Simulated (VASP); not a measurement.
Set up this calculation in VASP 6.6.1, as the native input.

| Property | Result |
| --- | --- |
| Task | single point |
| Functional | r2SCAN |
| Dispersion | rVV10 |
| Potentials or basis | VASP PAW PBE potentials, release 64 (Zn, Hg, Te) |
| Cutoff | 550 eV |
| k mesh | 6 × 6 × 8 |
| Occupations | fermi-dirac, width 0.03 eV |
| Spin | no spin polarisation |
| Dipole correction | no |
| Further INCAR settings | ALGO = Normal; EDIFF = 1e-06; NBANDS = 36 |

ZnHg2Te3:

```
Zn Hg Te
1.0
     7.26215    0.00000    0.00000
    -3.63107    6.28921    0.00000
     0.00000    0.00000    4.23303
Zn Hg Te
1 2 3
Cartesian
  0.0000 0.0000 0.0000
  0.0000 4.1928 0.0000
  3.6311 2.0964 0.0000
  3.6311 0.0000 2.1165
  -1.8155 3.1446 2.1165
  1.8155 3.1446 2.1165
```

One way to write it, as run:

POSCAR

```
ZnHg2Te3
1.0
    7.2621488019      0.0000000000      0.0000000000
   -3.6310744009      6.2892053485      0.0000000000
    0.0000000000      0.0000000000      4.2330333972
Zn Hg Te
1 2 3
Direct
    0.0000000000      0.0000000000      0.0000000000
    0.3333333333      0.6666666667      0.0000000000
    0.6666666667      0.3333333333      0.0000000000
    0.5000000000      0.0000000000      0.5000000000
    0.0000000000      0.5000000000      0.5000000000
    0.5000000000      0.5000000000      0.5000000000
```

INCAR.step1

```
ALGO = Normal
EDIFF = 1E-5
ENCUT = 550
GGA = PE
GGA_COMPAT = False
ISMEAR = -1
LASPH = True
LCHARG = False
LREAL = False
LWAVE = True
NBANDS = 36
NELM = 120
PREC = Accurate
SIGMA = 0.03
```

INCAR.step2

```
ALGO = Normal
BPARAM = 11.95
CPARAM = 0.0093
EDIFF = 1E-6
ENCUT = 550
GGA_COMPAT = False
ISIF = 2
ISMEAR = -1
ISTART = 1
IVDW_NL = 2
LASPH = True
LCHARG = False
LMIXTAU = True
LREAL = False
LUSE_VDW = True
LWAVE = False
METAGGA = R2SCAN
NBANDS = 36
NELM = 120
PREC = Accurate
SIGMA = 0.03
```

KPOINTS

```
k-points
0
Gamma
  6 6 8
```

Potentials or basis: VASP PAW PBE potentials, release 64 (Zn, Hg, Te).

Run with:

```sh
$ cat potpaw_PBE.64/Zn/POTCAR potpaw_PBE.64/Hg/POTCAR potpaw_PBE.64/Te/POTCAR > POTCAR
$ cp INCAR.step1 INCAR
$ mpirun -np 1 vasp_std > vasp.out
$ cp INCAR.step2 INCAR
$ mpirun -np 1 vasp_std > vasp.out
```

Results of the run:

- Pressure: 0.4 GPa
- Band gap on the k mesh: zero (bands 27 and 28 overlap by 0.98 eV)

Caveat: the PAW data sets were made with another functional, which shifts forces and pressure a little; spin-orbit coupling is left out, which moves the levels of the heavy elements.

Wall time 22 min on 1 thread of Oxide Virtual Turin-like Processor (shared host), peak memory 0.84 GiB.
